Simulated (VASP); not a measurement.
# BeSe2 (I4/mmm) in VASP: single point with PBE

Aim: the single point of BeSe2 with PBE.

All numbers are computed with VASP 6.6.1; they aren't measurements. Logs are shortened: lines on timing, memory, paths and dates and some standing lists are left out, and cuts for length are marked.

**1. The cell of the first run**

The structure is tetragonal, space group I4/mmm (No. 139). The conventional cell has a = 3.212 Å, b = 3.212 Å, c = 10.897 Å, α = 90.00°, β = 90.00°, γ = 90.00°. Within 3.4 Å of Be (site symmetry 4/mmm) lie 8 Se at 2.61 Å and 4 Be at 3.21 Å. Se (site symmetry 4mm) has 5 Se at 2.56 to 3.21 Å and 4 Be at 2.61 Å within 3.4 Å.

**2. Single point, PBE**

Contents of INCAR:

```
SYSTEM = BeSe2
PREC = Accurate ; ENCUT = 520
EDIFF = 1E-7 ; ISMEAR = 0
SIGMA = 0.1 ; LREAL = .FALSE.
LASPH = .TRUE. ; NELM = 100
ALGO = Normal ; ISIF = 2
LWAVE = .FALSE. ; LCHARG = .FALSE.
GGA = PE ; NBANDS = 14
```

Contents of KPOINTS:

```
regular mesh
0
G
  18 18 18
  0 0 0
```

Contents of POSCAR:

```
BeSe2
1.0
   -1.6057797182      1.6057797182      5.4484640439
    1.6057797182     -1.6057797182      5.4484640439
    1.6057797182      1.6057797182     -5.4484640439
Be Se
1 2
Direct
    0.0000000000      0.0000000000      0.0000000000
    0.3824045416      0.3824045416      0.0000000000
    0.6175954584      0.6175954584      0.0000000000
```

Potentials or basis: VASP PAW PBE potentials, release 64 (Be, Se).

Started as:

```
$ cat potpaw_PBE.64/Be/POTCAR potpaw_PBE.64/Se/POTCAR > POTCAR
$ mpirun -np 1 vasp_std > vasp.out
```

OUTCAR:

```text
SYSTEM = BeSe2
   PREC = Accurate
   ENCUT = 520
   EDIFF = 1E-7
   ISMEAR = 0
   LREAL = .FALSE.
   LASPH = .TRUE.
   NELM = 100
   ISIF = 2
   GGA = PE

 ion  position               nearest neighbor table
   1  0.000  0.000  0.000-
   2  0.382  0.382  0.000-   3 2.56
   3  0.618  0.618  0.000-   2 2.56

  LATTYP: Found a body centered tetragonal cell.
 ALAT       =     3.2115594364
 C/A-ratio  =     3.3930332923

  Lattice vectors:

 A1 = (  -1.6057797182,   1.6057797182,   5.4484640439)
 A2 = (   1.6057797182,  -1.6057797182,   5.4484640439)
 A3 = (   1.6057797182,   1.6057797182,  -5.4484640439)

Analysis of symmetry for initial positions (statically):
=====================================================================
 Subroutine PRICEL returns:
 Original cell was already a primitive cell.

 Routine SETGRP: Setting up the symmetry group for a
 body centered tetragonal supercell.

 Subroutine GETGRP returns: Found 16 space group operations
 (whereof 16 operations were pure point group operations)
 out of a pool of 16 trial point group operations.

The static configuration has the point symmetry D_4h.

Analysis of symmetry for dynamics (positions and initial velocities):
=====================================================================
 Subroutine PRICEL returns:
 Original cell was already a primitive cell.

 Routine SETGRP: Setting up the symmetry group for a
 body centered tetragonal supercell.

 Subroutine GETGRP returns: Found 16 space group operations
 (whereof 16 operations were pure point group operations)
 out of a pool of 16 trial point group operations.

The dynamic configuration has the point symmetry D_4h.

 Subroutine INISYM returns: Found 16 space group operations
 (whereof 16 operations are pure point group operations),
 and found     1 'primitive' translations

----------------------------------------------------------------------------------------

                                     Primitive cell

  volume of cell :      56.1961

  direct lattice vectors                    reciprocal lattice vectors
    -1.605779718  1.605779718  5.448464044     0.000000000  0.311375212  0.091768982
     1.605779718 -1.605779718  5.448464044     0.311375212  0.000000000  0.091768982
     1.605779718  1.605779718 -5.448464044     0.311375212  0.311375212  0.000000000

  length of vectors
     5.902780484  5.902780484  5.902780484     0.324616803  0.324616803  0.440351048

  position of ions in fractional coordinates (direct lattice)
     0.000000000  0.000000000  0.000000000
     0.382404542  0.382404542  0.000000000
     0.617595458  0.617595458  0.000000000

  ion indices of the primitive-cell ions
   primitive index   ion index
                 1           1
                 2           2
                 3           3

----------------------------------------------------------------------------------------

 KPOINTS: regular mesh

Automatic generation of k-mesh.
 Grid dimensions read from file:
 generate k-points for:   18   18   18

 Generating k-lattice:

  Cartesian coordinates                     Fractional coordinates (reciprocal lattice)
     0.000000000  0.017298623  0.005098277     0.055555556  0.000000000  0.000000000
     0.017298623  0.000000000  0.005098277     0.000000000  0.055555556  0.000000000
     0.017298623  0.017298623  0.000000000     0.000000000  0.000000000  0.055555556

  Length of vectors
     0.018034267  0.018034267  0.024463947

  Shift w.r.t. Gamma in fractional coordinates (k-lattice)
     0.000000000  0.000000000  0.000000000

 Subroutine IBZKPT returns following result:
 ===========================================

 Found    480 irreducible k-points:

 Following reciprocal coordinates:
            Coordinates               Weight
  0.000000  0.000000  0.000000      1.000000
  0.055556 -0.000000  0.000000      8.000000
  0.111111 -0.000000  0.000000      8.000000
  0.166667  0.000000 -0.000000      8.000000
  0.222222 -0.000000  0.000000      8.000000
  0.277778 -0.000000  0.000000      8.000000
[... 16 lines left out ...]
 -0.277778  0.055556 -0.000000     16.000000
 -0.222222  0.055556  0.000000     16.000000
 [... further k-points ...]
   k-points           NKPTS =    480   k-points in BZ     NKDIM =    480   number of bands    NBANDS=     14
   number of dos      NEDOS =    301   number of ions     NIONS =      3
   total plane-waves  NPLWV = 110592
   dimension x,y,z NGX =    48 NGY =   48 NGZ =   48
   dimension x,y,z NGXF=    96 NGYF=   96 NGZF=   96
   ions per type =               1   2
   NGX,Y,Z   is equivalent  to a cutoff of  13.52, 13.52, 13.52 a.u.
   NGXF,Y,Z  is equivalent  to a cutoff of  27.04, 27.04, 27.04 a.u.
 SYSTEM =  BeSe2
   PREC   = accura    normal or accurate (medium, high low for compatibility)
   ISTART =      0    job   : 0-new  1-cont  2-samecut
   ICHARG =      2    charge: 1-file 2-atom 10-const
   ISPIN  =      1    spin polarized calculation?
   LNONCOLLINEAR =      F non collinear calculations
   LSORBIT =      F    spin-orbit coupling
   LASPH  =      T    aspherical Exc in radial PAW
   ENCUT  =  520.0 eV  38.22 Ry    6.18 a.u.  10.98 10.98 10.98*2*pi/ulx,y,z
   NELM   =    100;   NELMIN=  2; NELMDL= -5     # of ELM steps
   EDIFF  = 0.1E-06   stopping-criterion for ELM
   LREAL  =      F    real-space projection
   EDIFFG = 0.1E-05   stopping-criterion for IOM
   NSW    =      0    number of steps for IOM
   IBRION =     -1    ionic relax: 0-MD 1-quasi-New 2-CG
   NFREE  =      0    steps in history (QN), initial steepest desc. (CG)
   ISIF   =      2    stress and relaxation
   ISYM   =      2    0-nonsym 1-usesym 2-fastsym
   POTIM  = 0.5000    time-step for ionic-motion
   TEBEG  =    0.0;   TEEND  =   0.0 temperature during run
   PSTRESS=    0.0 pullay stress
   NELECT =      14.0000    total number of electrons
   NUPDOWN=      -1.0000    fix difference up-down
   EMIN   =  10.00;   EMAX   =-10.00  energy-range for DOS
   EFERMI =   0.00;   METHOD = LEGACY
   ISMEAR =     0;   SIGMA  =   0.10  broadening in eV -4-tet -1-fermi 0-gaus
   EFERMI_NEDOS =   21; number of points for ismear=-14 and -15
   IALGO  =     38    algorithm
   IMIX   =      4    mixing-type and parameters
     AMIX     =   0.40;   BMIX     =  1.00
     AMIX_MAG =   1.60;   BMIX_MAG =  1.00
  volume/ion in A,a.u.               =      18.73       126.41
  Fermi-wavevector in a.u.,A,eV,Ry     =   1.030107  1.946619 14.437409  1.061120
  Thomas-Fermi vector in A             =   2.164188
   LORBIT       =      0    0 simple, 1 ext, 2 COOP (PROOUT), +10 PAW based schemes
   GGA     = PE    functional components
   LHFCALC =     F    Hartree Fock is set to
   AEXX    =    0.0000 exact exchange contribution
   IVDW    =     0    specifies the selected vdW correction
   LEPSILON=     F    determine dielectric tensor
   LRPA    =     F    only Hartree local field effects (RPA)
 non-spin polarized calculation
 Gauss-broadening in eV      SIGMA  =   0.10
  energy-cutoff  :      520.00
  volume of cell :       56.20
 maximum number of plane-waves:      1540
 NGX is ok and might be reduce to    48
   NGX = 21   NGY = 21   NGZ = 21

 number of electron      14.0000000 magnetization

 Free energy of the ion-electron system (eV)
  ---------------------------------------------------
  ext. energy  EPLUGINS =         0.00000000
  ---------------------------------------------------
  free energy    TOTEN  =        -9.79684284 eV

  energy without entropy =       -9.78797087  energy(sigma->0) =       -9.79240685

 E-fermi :   4.9926     XC(G=0):  -9.8054

 val. band max:        4.9888258521   @ k =  -0.2222   0.3333   0.2222
 cond. band min:       4.9960290207   @ k =  -0.3889  -0.4444   0.1111
 fundamental gap:      0.0072031685
 Fermi energy:         4.9926465039

 k-point     1 :       0.0000    0.0000    0.0000
  band No.  band energies     occupation
      1     -11.0370      2.00000
      2      -8.2017      2.00000
      3      -1.8746      2.00000
      4       3.1030      2.00000
      5       3.1030      2.00000
      6       5.0362      0.53807
      7       5.0362      0.53807
      8       5.6500      0.00000
      9       6.4956      0.00000
     10       9.7929      0.00000
     11      10.2476      0.00000
     12      12.4462      0.00000
     13      12.6089      0.00000
     14      12.6089      0.00000

 k-point     2 :       0.0556   -0.0000    0.0000
  band No.  band energies     occupation
      1     -11.0071      2.00000
      2      -8.1826      2.00000
      3      -1.8312      2.00000
      4       2.7518      2.00000
      5       3.1329      2.00000
      6       4.5737      2.00000
      7       5.0646      0.30870
      8       5.8764      0.00000
      9       6.7447      0.00000
     10       9.8978      0.00000
     11      10.4399      0.00000
     12      12.4260      0.00000
     13      12.5165      0.00000
     14      12.6434      0.00000

 k-point     3 :       0.1111   -0.0000    0.0000
  band No.  band energies     occupation
      1     -10.9189      2.00000
      2      -8.1265      2.00000
      3      -1.7033      2.00000
      4       1.9520      2.00000
      5       3.2218      2.00000
      6       3.7724      2.00000
      7       5.1479      0.02813
      8       6.0667      0.00000
      9       7.2229      0.00000
     10      10.1179      0.00000
     11      10.9509      0.00000
     12      12.0839      0.00000
     13      12.2463      0.00000
     14      13.2169      0.00000

 k-point     4 :       0.1667    0.0000   -0.0000
  band No.  band energies     occupation
      1     -10.7772      2.00000
      2      -8.0370      2.00000
      3      -1.4984      2.00000
      4       1.0123      2.00000
      5       2.9083      2.00000
      6       3.3660      2.00000
      7       5.2797      0.00005
      8       6.1177      0.00000
      9       7.6493      0.00000
     10      10.3035      0.00000
     11      11.0819      0.00000
     12      11.8230      0.00000
     13      12.3991      0.00000
     14      13.8994      0.00000

 k-point     5 :       0.2222   -0.0000    0.0000
  band No.  band energies     occupation
      1     -10.5907      2.00000
      2      -7.9208      2.00000
      3      -1.2328      2.00000
      4       0.0774      2.00000
      5       2.0792      2.00000
      6       3.5589      2.00000
      7       5.4488      0.00000
      8       6.0566      0.00000
      9       7.9781      0.00000
     10      10.1945      0.00000
     11      10.8668      0.00000
[... 276 lines left out ...]
 k-point    22 :      -0.3333    0.0556   -0.0000
  band No.  band energies     occupation
      1     -10.1334      2.00000
      2      -7.5964      2.00000
      3      -1.4934      2.00000
      4      -0.6896      2.00000
      5       0.7756      2.00000
      6       3.6954      2.00000
      7       5.5047      0.00000
      8       5.8876      0.00000
      9       8.7791      0.00000
     10       9.2098      0.00000
     11       9.9738      0.00000
     12      11.1822      0.00000
     13      13.4756      0.00000
     14      14.1195      0.00000

 k-point    23 :      -0.2778    0.0556   -0.0000
  band No.  band energies     occupation
      1     -10.3590      2.00000
      2      -7.7283      2.00000
      3      -1.0075      2.00000
      4      -0.7083      2.00000
      5       1.3300      2.00000
      6       3.4535      2.00000
      7       5.2996      0.00001
      8       6.1471      0.00000
      9       8.5809      0.00000
     10       9.6945      0.00000
     11      10.5470      0.00000
     12      11.0861      0.00000
     13      13.6176      0.00000
     14      14.3922      0.00000

 k-point    24 :      -0.2222    0.0556    0.0000
  band No.  band energies     occupation
      1     -10.5742      2.00000
      2      -7.8638      2.00000
      3      -1.2726      2.00000
      4       0.1237      2.00000
      5       2.0655      2.00000
      6       3.2274      2.00000
      7       5.0933      0.15460
      8       6.3002      0.00000
      9       8.3086      0.00000
     10      10.2710      0.00000
     11      10.8583      0.00000
     12      11.2540      0.00000
     13      13.5061      0.00000
     14      13.9881      0.00000

 [... further k-points ...]
[... 5 lines left out ...]
  --------------------------------------------------------------------------------------
  -------------------------------------------------------------------------------------
  Total        0.0074176      0.0074176      0.0260164      0.0000000     -0.0000000      0.0000000
  in kB        0.2114807      0.2114807      0.7417405      0.0000000     -0.0000000      0.0000000
  external PRESSURE =       0.3882340 kB  Pullay stress =       0.0000000 kB

 VOLUME and BASIS-vectors are now :
 -----------------------------------------------------------------------------
  energy-cutoff  :      520.00
  volume of cell :       56.20
      direct lattice vectors                 reciprocal lattice vectors
    -1.605779718  1.605779718  5.448464044     0.000000000  0.311375212  0.091768982
     1.605779718 -1.605779718  5.448464044     0.311375212  0.000000000  0.091768982
     1.605779718  1.605779718 -5.448464044     0.311375212  0.311375212  0.000000000

 POSITION                                       TOTAL-FORCE (eV/Angst)
 -----------------------------------------------------------------------------------
      0.00000      0.00000      0.00000        -0.000000     -0.000000     -0.000000
      0.00000      0.00000      4.16703         0.000000      0.000000     -0.007456
      0.00000      0.00000      6.72989         0.000000      0.000000      0.007456
 -----------------------------------------------------------------------------------
    total drift:                               -0.000000     -0.000000      0.000000

  FREE ENERGIE OF THE ION-ELECTRON SYSTEM (eV)
  ---------------------------------------------------
  free  energy   TOTEN  =        -9.7968428363 eV

  energy  without entropy=       -9.7879708714  energy(sigma->0) =       -9.79240685
```

Wall time 11 min (1 thread of Intel Xeon Platinum 8375C at 2.90GHz (Ice Lake), shared host); peak memory 0.58 GiB.

Results:

* Free energy: -9.7968 eV
* Pressure: 0.0 GPa
* Largest force: 0.007 eV/Å
* Band gap on the k mesh: zero (bands 7 and 8 overlap by 2.10 eV)

Forces in eV/Å, atoms in the order of the input:
```
Be   0.000  0.000  0.000
Se   0.000  0.000 -0.007
Se   0.000  0.000  0.007
```
